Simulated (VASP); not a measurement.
MoRu:

```
Mo Ru
1.0
     2.77741    0.00000    0.00000
    -1.38871    2.40531    0.00000
     0.00000    0.00000    4.46371
Mo Ru
1 1
Direct
  0.66667 0.33333 0.00000
  0.33333 0.66667 0.50000
```

| Property | Result |
| --- | --- |
| Program | VASP 6.6.1 |
| Task | relaxation of cell and atoms |
| Functional | PBEsol |
| Potentials or basis | VASP PAW PBE potentials, release 64 (Mo_sv, Ru_pv) |
| Cutoff | 500 eV |
| k mesh | 8 × 8 × 5 |
| Occupations | fermi-dirac, width 0.05 eV |
| Spin | no spin polarisation |

At the start: pressure -11.6 GPa; volume 14.91 Å³/atom.

Task: How do energy, volume and symmetry change on relaxing?

Result: Over 7 steps the energy falls by 23.1 meV/atom and the volume is 14.31 Å³/atom (-4.0 %); space group P-6m2 (No. 187, to 0.1 Å) before and after.

Step by step:
```tsv
step	energy change (eV)	largest force (eV/Å)	pressure (GPa)	volume (Å³)
1	0.0000	0.0000	-11.57	29.82
2	0.3790	0.0000	47.17	25.41
3	-0.0461	0.0000	-0.59	28.66
4	-0.0462	0.0000	-0.06	28.61
5	-0.0462	0.0000	0.19	28.59
6	-0.0462	0.0000	-0.42	28.65
7	-0.0463	0.0000	-0.09	28.61
```

Final structure:
```
Mo Ru
1.0
     2.74326    0.00000    0.00000
    -1.37163    2.37573    0.00000
     0.00000    0.00000    4.39042
Mo Ru
1 1
Direct
  0.66667 0.33333 0.00000
  0.33333 0.66667 0.50000
```

Caveat: the PAW data sets were made with another functional, which shifts forces and pressure a little.

Timing: the PBEsol cell relaxation behind this (2 atoms in its input) needed 73 s on one MPI rank of Intel Xeon 8481C. The command was `mpirun -np 1 vasp_std > vasp.out`. The host was shared with other jobs.
